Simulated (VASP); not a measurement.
Input of a VASP 6.6.1 run:

The input POSCAR:

```
GaF
1.0
    0.0000000000      2.8381498266      2.8381498266
    2.8381498266      0.0000000000      2.8381498266
    2.8381498266      2.8381498266      0.0000000000
Ga F
1 1
Direct
    0.2500000000      0.2500000000      0.2500000000
    0.0000000000      0.0000000000      0.0000000000
```

INCAR.step1

```
ALGO     = Normal         # electronic algorithm
EDIFF    = 1E-5           # SCF threshold, eV
ENCUT    = 520            # plane-wave cutoff, eV
GGA      = PE             # functional
ISIF     = 2              # what is computed and relaxed
ISMEAR   = -1             # smearing method
LASPH    = True           # aspherical terms in the spheres
LCHARG   = False          # write CHGCAR
LREAL    = False          # projectors in reciprocal space
LWAVE    = True           # write WAVECAR
NBANDS   = 17             # bands
NELM     = 80             # most SCF steps
PREC     = Accurate       # precision mode
SIGMA    = 0.05           # smearing width, eV
```

Contents of INCAR.step2:

```
AEXX     = 0.25           # exact-exchange fraction
ALGO     = Normal         # electronic algorithm
EDIFF    = 1E-6           # SCF threshold, eV
ENCUT    = 520            # plane-wave cutoff, eV
GGA      = PE             # functional
ISIF     = 2              # what is computed and relaxed
ISMEAR   = -1             # smearing method
ISTART   = 1            
LASPH    = True           # aspherical terms in the spheres
LCHARG   = False          # write CHGCAR
LHFCALC  = True           # exact exchange
LREAL    = False          # projectors in reciprocal space
LWAVE    = False          # write WAVECAR
NBANDS   = 17             # bands
NELM     = 80             # most SCF steps
PREC     = Accurate       # precision mode
PRECFOCK = Normal       
SIGMA    = 0.05           # smearing width, eV
```

Contents of KPOINTS:

```
k-points
0
Gamma
  4 4 4
```

Potentials or basis: VASP PAW PBE potentials, release 64 (Ga_d, F).

Launch:

```sh
$ cat potpaw_PBE.64/Ga_d/POTCAR potpaw_PBE.64/F/POTCAR > POTCAR
$ cp INCAR.step1 INCAR
$ mpirun -np 1 vasp_std > vasp.out
$ cp INCAR.step2 INCAR
$ mpirun -np 1 vasp_std > vasp.out
```

Problem. Estimate the pressure.

Solution. -0.1 GPa.

Problem. What does it give for the band gap on the k mesh?

Solution. 3.79 eV (least direct gap 3.80 eV).

Caveat: the k points lie up to 0.48 Å⁻¹ apart; the PAW data sets were made with another functional, which shifts forces and pressure a little. A k mesh can miss the band edges.

Time and hardware: the PBE0 single point behind this (2 atoms in its input) took 6.5 min of wall time on one MPI rank of Intel Xeon 8481C. The host was shared with other jobs, which can slow a run.
